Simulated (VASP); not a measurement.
# WSe2 (P6_3/mmc) in VASP: notebook

WSe2 is run at these levels: PBE; tasks: single point.

Program: VASP 6.6.1. These are calculated values, not measurements. Logs are shortened: lines on timing, memory, paths and dates and some standing lists are left out, and cuts for length are marked.

### Step 1. The cell of the first run

The structure is hexagonal, space group P6_3/mmc (No. 194). The conventional cell has a = 3.321 Å, b = 3.321 Å, c = 15.043 Å, α = 90.00°, β = 90.00°, γ = 120.00°. Within 3.4 Å of W (site symmetry -6m2) lie 6 Se at 2.55 Å and 6 W at 3.32 Å. Se (site symmetry 3m) has 3 W at 2.55 Å and 7 Se at 3.32 to 3.36 Å within 3.4 Å.

### Step 2. Single point, PBE

INCAR

```
SYSTEM = WSe2
PREC = Accurate ; ENCUT = 520
EDIFF = 1E-6 ; ISMEAR = 0
SIGMA = 0.02 ; LREAL = .FALSE.
LASPH = .TRUE. ; NELM = 100
ALGO = Normal ; ISIF = 2
LWAVE = .FALSE. ; LCHARG = .TRUE.
GGA = PE ; LELF = .TRUE.
LVHAR = .TRUE. ; NBANDS = 35
```

KPOINTS

```
regular mesh
0
G
  12 12 2
  0 0 0
```

POSCAR

```
WSe2
1.0
    3.3209904100      0.0000000000      0.0000000000
   -1.6604952050      2.8760620608      0.0000000000
    0.0000000000      0.0000000000     15.0429373666
W Se
2 4
Direct
    0.6666666667      0.3333333333      0.7500000000
    0.3333333333      0.6666666667      0.2500000000
    0.3333333333      0.6666666667      0.8615489689
    0.6666666667      0.3333333333      0.3615489689
    0.3333333333      0.6666666667      0.6384510311
    0.6666666667      0.3333333333      0.1384510311
```

Potentials or basis: VASP PAW PBE potentials, release 64 (W_sv, Se).

Launch:

```sh
cat potpaw_PBE.64/W_sv/POTCAR potpaw_PBE.64/Se/POTCAR > POTCAR
mpirun -np 1 vasp_std > vasp.out
```

OUTCAR:

```text
SYSTEM = WSe2
   PREC = Accurate
   ENCUT = 520
   EDIFF = 1E-6
   ISMEAR = 0
   LREAL = .FALSE.
   LASPH = .TRUE.
   NELM = 100
   ISIF = 2
   GGA = PE

 ion  position               nearest neighbor table
   1  0.667  0.333  0.750-   3 2.55   5 2.55   3 2.55   5 2.55   3 2.55   5 2.55
   2  0.333  0.667  0.250-   4 2.55   6 2.55   4 2.55   6 2.55   4 2.55   6 2.55
   3  0.333  0.667  0.862-   1 2.55   1 2.55   1 2.55
   4  0.667  0.333  0.362-   2 2.55   2 2.55   2 2.55
   5  0.333  0.667  0.638-   1 2.55   1 2.55   1 2.55
   6  0.667  0.333  0.138-   2 2.55   2 2.55   2 2.55

  LATTYP: Found a hexagonal cell.
 ALAT       =     3.3209904100
 C/A-ratio  =     4.5296539615

  Lattice vectors:

 A1 = (   3.3209904100,   0.0000000000,   0.0000000000)
 A2 = (  -1.6604952050,   2.8760620608,   0.0000000000)
 A3 = (   0.0000000000,   0.0000000000,  15.0429373666)

Analysis of symmetry for initial positions (statically):
=====================================================================
 Subroutine PRICEL returns:
 Original cell was already a primitive cell.

 Routine SETGRP: Setting up the symmetry group for a
 hexagonal supercell.

 Subroutine GETGRP returns: Found 24 space group operations
 (whereof 12 operations were pure point group operations)
 out of a pool of 24 trial point group operations.

The static configuration has the point symmetry D_3d.
 The point group associated with its full space group is D_6h.

Analysis of symmetry for dynamics (positions and initial velocities):
=====================================================================
 Subroutine PRICEL returns:
 Original cell was already a primitive cell.

 Routine SETGRP: Setting up the symmetry group for a
 hexagonal supercell.

 Subroutine GETGRP returns: Found 24 space group operations
 (whereof 12 operations were pure point group operations)
 out of a pool of 24 trial point group operations.

The dynamic configuration has the point symmetry D_3d.
 The point group associated with its full space group is D_6h.

 Subroutine INISYM returns: Found 24 space group operations
 (whereof 12 operations are pure point group operations),
 and found     1 'primitive' translations

----------------------------------------------------------------------------------------

                                     Primitive cell

  volume of cell :     143.6807

  direct lattice vectors                    reciprocal lattice vectors
     3.320990410  0.000000000  0.000000000     0.301114992  0.173848822  0.000000000
    -1.660495205  2.876062061  0.000000000     0.000000000  0.347697643  0.000000000
     0.000000000  0.000000000 15.042937367     0.000000000  0.000000000  0.066476379

  length of vectors
     3.320990410  3.320990410 15.042937367     0.347697643  0.347697643  0.066476379

  position of ions in fractional coordinates (direct lattice)
     0.666666667  0.333333333  0.750000000
     0.333333333  0.666666667  0.250000000
     0.333333333  0.666666667  0.861548969
     0.666666667  0.333333333  0.361548969
     0.333333333  0.666666667  0.638451031
     0.666666667  0.333333333  0.138451031

  ion indices of the primitive-cell ions
   primitive index   ion index
                 1           1
                 2           2
                 3           3
                 4           4
                 5           5
                 6           6

----------------------------------------------------------------------------------------

 KPOINTS: regular mesh

Automatic generation of k-mesh.
 Grid dimensions read from file:
 generate k-points for:   12   12    2

 Generating k-lattice:

  Cartesian coordinates                     Fractional coordinates (reciprocal lattice)
     0.025092916  0.014487402  0.000000000     0.083333333  0.000000000  0.000000000
     0.000000000  0.028974804  0.000000000     0.000000000  0.083333333  0.000000000
     0.000000000  0.000000000  0.033238189     0.000000000  0.000000000  0.500000000

  Length of vectors
     0.028974804  0.028974804  0.033238189

  Shift w.r.t. Gamma in fractional coordinates (k-lattice)
     0.000000000  0.000000000  0.000000000

 Subroutine IBZKPT returns following result:
 ===========================================

 Found     38 irreducible k-points:

 Following reciprocal coordinates:
            Coordinates               Weight
  0.000000  0.000000  0.000000      1.000000
  0.083333  0.000000  0.000000      6.000000
  0.166667  0.000000  0.000000      6.000000
  0.250000  0.000000  0.000000      6.000000
  0.333333  0.000000  0.000000      6.000000
  0.416667  0.000000  0.000000      6.000000
[... 16 lines left out ...]
  0.250000  0.000000  0.500000      6.000000
  0.333333  0.000000  0.500000      6.000000
 [... further k-points ...]
   k-points           NKPTS =     38   k-points in BZ     NKDIM =     38   number of bands    NBANDS=     35
   number of dos      NEDOS =    301   number of ions     NIONS =      6
   total plane-waves  NPLWV =  87808
   dimension x,y,z NGX =    28 NGY =   28 NGZ =  112
   dimension x,y,z NGXF=    56 NGYF=   56 NGZF=  224
   ions per type =               2   4
   NGX,Y,Z   is equivalent  to a cutoff of  14.02, 14.02, 12.38 a.u.
   NGXF,Y,Z  is equivalent  to a cutoff of  28.03, 28.03, 24.76 a.u.
 SYSTEM =  WSe2
   PREC   = accura    normal or accurate (medium, high low for compatibility)
   ISTART =      0    job   : 0-new  1-cont  2-samecut
   ICHARG =      2    charge: 1-file 2-atom 10-const
   ISPIN  =      1    spin polarized calculation?
   LNONCOLLINEAR =      F non collinear calculations
   LSORBIT =      F    spin-orbit coupling
   LASPH  =      T    aspherical Exc in radial PAW
   ENCUT  =  520.0 eV  38.22 Ry    6.18 a.u.   6.17  6.17 27.97*2*pi/ulx,y,z
   NELM   =    100;   NELMIN=  2; NELMDL= -5     # of ELM steps
   EDIFF  = 0.1E-05   stopping-criterion for ELM
   LREAL  =      F    real-space projection
   EDIFFG = 0.1E-04   stopping-criterion for IOM
   NSW    =      0    number of steps for IOM
   IBRION =     -1    ionic relax: 0-MD 1-quasi-New 2-CG
   NFREE  =      0    steps in history (QN), initial steepest desc. (CG)
   ISIF   =      2    stress and relaxation
   ISYM   =      2    0-nonsym 1-usesym 2-fastsym
   POTIM  = 0.5000    time-step for ionic-motion
   TEBEG  =    0.0;   TEEND  =   0.0 temperature during run
   PSTRESS=    0.0 pullay stress
   NELECT =      52.0000    total number of electrons
   NUPDOWN=      -1.0000    fix difference up-down
   EMIN   =  10.00;   EMAX   =-10.00  energy-range for DOS
   EFERMI =   0.00;   METHOD = LEGACY
   ISMEAR =     0;   SIGMA  =   0.02  broadening in eV -4-tet -1-fermi 0-gaus
   EFERMI_NEDOS =   21; number of points for ismear=-14 and -15
   IALGO  =     38    algorithm
   IMIX   =      4    mixing-type and parameters
     AMIX     =   0.40;   BMIX     =  1.00
     AMIX_MAG =   1.60;   BMIX_MAG =  1.00
  volume/ion in A,a.u.               =      23.95       161.60
  Fermi-wavevector in a.u.,A,eV,Ry     =   1.166657  2.204662 18.518727  1.361088
  Thomas-Fermi vector in A             =   2.303167
   LORBIT       =      0    0 simple, 1 ext, 2 COOP (PROOUT), +10 PAW based schemes
   GGA     = PE    functional components
   LHFCALC =     F    Hartree Fock is set to
   AEXX    =    0.0000 exact exchange contribution
   IVDW    =     0    specifies the selected vdW correction
   LEPSILON=     F    determine dielectric tensor
   LRPA    =     F    only Hartree local field effects (RPA)
 non-spin polarized calculation
 Gauss-broadening in eV      SIGMA  =   0.02
  energy-cutoff  :      520.00
  volume of cell :      143.68
 maximum number of plane-waves:      3896
 NGX is ok and might be reduce to    28

 number of electron      51.9999996 magnetization

 Free energy of the ion-electron system (eV)
  ---------------------------------------------------
  ext. energy  EPLUGINS =         0.00000000
  ---------------------------------------------------
  free energy    TOTEN  =       -43.25622149 eV

  energy without entropy =      -43.25622149  energy(sigma->0) =      -43.25622149

 E-fermi :   4.3807     XC(G=0):  -9.6164

 val. band max:        4.2886386827   @ k =   0.3333   0.3333   0.0000
 cond. band min:       5.7453489635   @ k =   0.1667   0.1667   0.0000
 fundamental gap:      1.4567102808
 Fermi energy:         4.3806910441

 k-point     1 :       0.0000    0.0000    0.0000
  band No.  band energies     occupation
      1     -69.8171      2.00000
      2     -69.8171      2.00000
      3     -34.0359      2.00000
      4     -34.0359      2.00000
      5     -33.9346      2.00000
      6     -33.9346      2.00000
[... 27 lines left out ...]
     34       7.3419      0.00000
     35       8.5843      0.00000

 k-point     2 :       0.0833    0.0000    0.0000
  band No.  band energies     occupation
      1     -69.8165      2.00000
      2     -69.8165      2.00000
      3     -34.0332      2.00000
      4     -34.0332      2.00000
      5     -33.9487      2.00000
      6     -33.9487      2.00000
[... 27 lines left out ...]
     34       7.3449      0.00000
     35       9.1576      0.00000

 k-point     3 :       0.1667    0.0000    0.0000
  band No.  band energies     occupation
      1     -69.8149      2.00000
      2     -69.8149      2.00000
      3     -34.0260      2.00000
      4     -34.0260      2.00000
      5     -33.9871      2.00000
      6     -33.9871      2.00000
[... 27 lines left out ...]
     34       7.7517      0.00000
     35       9.9011      0.00000

 k-point     4 :       0.2500    0.0000    0.0000
  band No.  band energies     occupation
      1     -69.8127      2.00000
      2     -69.8127      2.00000
      3     -34.0391      2.00000
      4     -34.0391      2.00000
      5     -34.0160      2.00000
      6     -34.0160      2.00000
[... 27 lines left out ...]
     34       8.1618      0.00000
     35      10.2393      0.00000

 k-point     5 :       0.3333    0.0000    0.0000
  band No.  band energies     occupation
      1     -69.8105      2.00000
      2     -69.8104      2.00000
      3     -34.0906      2.00000
      4     -34.0906      2.00000
      5     -34.0061      2.00000
      6     -34.0060      2.00000
[... 638 lines left out ...]
 k-point    22 :       0.1667    0.0000    0.5000
  band No.  band energies     occupation
      1     -69.8149      2.00000
      2     -69.8149      2.00000
      3     -34.0260      2.00000
      4     -34.0260      2.00000
      5     -33.9871      2.00000
      6     -33.9871      2.00000
[... 27 lines left out ...]
     34       7.7372      0.00000
     35      10.2574      0.00000

 k-point    23 :       0.2500    0.0000    0.5000
  band No.  band energies     occupation
      1     -69.8127      2.00000
      2     -69.8127      2.00000
      3     -34.0391      2.00000
      4     -34.0391      2.00000
      5     -34.0160      2.00000
      6     -34.0160      2.00000
[... 27 lines left out ...]
     34       8.1365      0.00000
     35      10.5534      0.00000

 k-point    24 :       0.3333    0.0000    0.5000
  band No.  band energies     occupation
      1     -69.8105      2.00000
      2     -69.8105      2.00000
      3     -34.0905      2.00000
      4     -34.0905      2.00000
      5     -34.0060      2.00000
      6     -34.0060      2.00000
[... 27 lines left out ...]
     34       8.4156      0.00000
     35      10.1941      0.00000

 [... further k-points ...]

------------------------ aborting loop because EDIFF is reached ----------------------------------------

  FORCE on cell =-STRESS in cart. coord.  units (eV):
  Direction    XX          YY          ZZ          XY          YZ          ZX
  --------------------------------------------------------------------------------------
  -------------------------------------------------------------------------------------
  Total        0.1933365      0.1933365      0.3160827      0.0000000     -0.0000000      0.0000000
  in kB        2.1558867      2.1558867      3.5246236      0.0000000     -0.0000000      0.0000000
  external PRESSURE =       2.6121323 kB  Pullay stress =       0.0000000 kB

 VOLUME and BASIS-vectors are now :
 -----------------------------------------------------------------------------
  energy-cutoff  :      520.00
  volume of cell :      143.68
      direct lattice vectors                 reciprocal lattice vectors
     3.320990410  0.000000000  0.000000000     0.301114992  0.173848822  0.000000000
    -1.660495205  2.876062061  0.000000000     0.000000000  0.347697643  0.000000000
     0.000000000  0.000000000 15.042937367     0.000000000  0.000000000  0.066476379

 POSITION                                       TOTAL-FORCE (eV/Angst)
 -----------------------------------------------------------------------------------
      1.66050      0.95869     11.28220         0.000000     -0.000000     -0.000000
     -0.00000      1.91737      3.76073        -0.000000     -0.000000     -0.000000
     -0.00000      1.91737     12.96023         0.000000      0.000000      0.045494
      1.66050      0.95869      5.43876        -0.000000      0.000000      0.045494
     -0.00000      1.91737      9.60418         0.000000     -0.000000     -0.045494
      1.66050      0.95869      2.08271        -0.000000     -0.000000     -0.045494
 -----------------------------------------------------------------------------------
    total drift:                               -0.000000      0.000000     -0.000000

  FREE ENERGIE OF THE ION-ELECTRON SYSTEM (eV)
  ---------------------------------------------------
  free  energy   TOTEN  =       -43.2562214938 eV

  energy  without entropy=      -43.2562214938  energy(sigma->0) =      -43.25622149
```

Run time: 7.6 min. Hardware: 1 thread of Intel Xeon 8259CL, shared host; peak memory 0.37 GiB.

What came out:

```
Free energy            : -43.2562 eV
Pressure               : 0.3 GPa
Largest force          : 0.045 eV/Å
Band gap on the k mesh : 1.46 eV (least direct gap 1.52 eV)
```

Forces in eV/Å, atoms in the order of the input:
```
W    0.000  0.000  0.000
W    0.000  0.000  0.000
Se   0.000  0.000  0.045
Se   0.000  0.000  0.045
Se   0.000  0.000 -0.045
Se   0.000  0.000 -0.045
```

Caveat: spin-orbit coupling is left out, which moves the levels of the heavy elements; this functional lacks dispersion, which binds layers or chains, so the pressure and a relaxed spacing across them are unreliable.

### Step 3. Single point, PBE

INCAR

```
PREC = Accurate
ENCUT = 520
EDIFF = 1E-7
ISMEAR = 0
SIGMA = 0.02
LREAL = F
LASPH = T
NELM = 100
ALGO = Normal
ISIF = 2
LWAVE = F
LCHARG = F
GGA = PE
NBANDS = 35
```

KPOINTS

```
regular mesh
0
Gamma
  12 12 2
```

POSCAR is that of step 2.

Potentials or basis: VASP PAW PBE potentials, release 64 (W_sv, Se).

Launch:

```sh
cat potpaw_PBE.64/W_sv/POTCAR potpaw_PBE.64/Se/POTCAR > POTCAR
mpirun -np 1 vasp_std > vasp.out
```

Wall time 6.9 min (1 thread of Intel Xeon 8259CL, shared host); peak memory 0.38 GiB.

Results (log left out):

```yaml
Free_energy: -43.2562 eV
Pressure: 0.3 GPa
Largest_force: 0.045 eV/Å
Band_gap_on_the_k_mesh: 1.46 eV (least direct gap 1.52 eV)
```

Forces in eV/Å, atoms in the order of the input:
```
W    0.000  0.000  0.000
W    0.000  0.000  0.000
Se   0.000  0.000  0.045
Se   0.000  0.000  0.045
Se   0.000  0.000 -0.045
Se   0.000  0.000 -0.045
```

Stress tensor (GPa, compression positive):
```
0.22 0.00 0.00
0.00 0.22 0.00
0.00 0.00 0.35
```

Levels at points of the mesh, in eV from the valence-band top:
```
           k point  band 23  band 24  band 25  band 26  band 27  band 28  band 29  band 30
(0.00, 0.00, 0.00)    -1.26    -1.26    -0.57    -0.08     2.87     2.87     2.87     2.87
(0.50, 0.00, 0.00)    -1.02    -1.00    -0.99    -0.96     2.32     2.32     2.63     2.74
(0.00, 0.00, 0.50)    -1.26    -1.26    -0.26    -0.26     2.87     2.87     2.87     2.87
(0.50, 0.00, 0.50)    -1.01    -1.01    -0.97    -0.97     2.32     2.32     2.69     2.69
```

Caveat: spin-orbit coupling is left out, which moves the levels of the heavy elements; this functional lacks dispersion, which binds layers or chains, so the pressure and a relaxed spacing across them are unreliable.
